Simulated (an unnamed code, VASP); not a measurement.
## ZnF2: VASP beside the unnamed code

```
CELL_PARAMETERS angstrom
4.67224 0.00000 0.00000
0.00000 4.67224 0.00000
0.00000 0.00000 3.10813
ATOMIC_POSITIONS crystal
Zn 0.00000 0.00000 0.00000
Zn 0.50000 0.50000 0.50000
F 0.30265 0.30265 0.00000
F 0.19735 0.80265 0.50000
F 0.69735 0.69735 0.00000
F 0.80265 0.19735 0.50000
```

Alike in both runs: functional r2SCAN; k mesh 6 × 6 × 10; occupations fermi-dirac, width 0.02 eV; no spin polarisation.

The unnamed code relaxed the structure, and its values are those at the end. VASP's run is a single point on that final structure, the one shown.

|  | VASP | unnamed code |
| --- | --- | --- |
| version | VASP 6.6.1 | unnamed code |
| potentials or method | VASP PAW PBE potentials, release 64 (Zn, F) | PAW plane waves |
| plane-wave cutoff (eV) | 660 | 500 |
| valence electrons in the cell | 52 | 52 |

|  | VASP | unnamed code | unnamed code less VASP |
| --- | --- | --- | --- |
| gap on the k mesh at the Fermi level (eV) | 4.24 | 4.29 | +0.056 |
| pressure (GPa) | 2.8 | 2.5 | -0.29 |
| rms of the force components (eV/Å) | 0.005 | 0.000 | -0.0050 |

VASP's potentials were made for PBE, not for r2SCAN. The unnamed code's warnings: stress scf threshold loose.

Time and hardware:

|  | VASP | unnamed code |
| --- | --- | --- |
| wall time | not given | 11 s |
| run on | 1 core | 2 threads |
| processor | AMD EPYC 9755 | AMD EPYC 9R45 (Zen 5) |
| launch command | `mpirun -np 1 vasp_std > vasp.out` | `dft run input.yaml --threads 2 --pin off --max-ram 5632MiB --backend cpu --events-out ev --progress --plain --runs-dir out` |

Each time is that of a single run on a host shared with other jobs, which can slow it. The unnamed code's time covers its whole relaxation, of 3 steps. The unnamed code was a development build. These times show the scale of the cost.
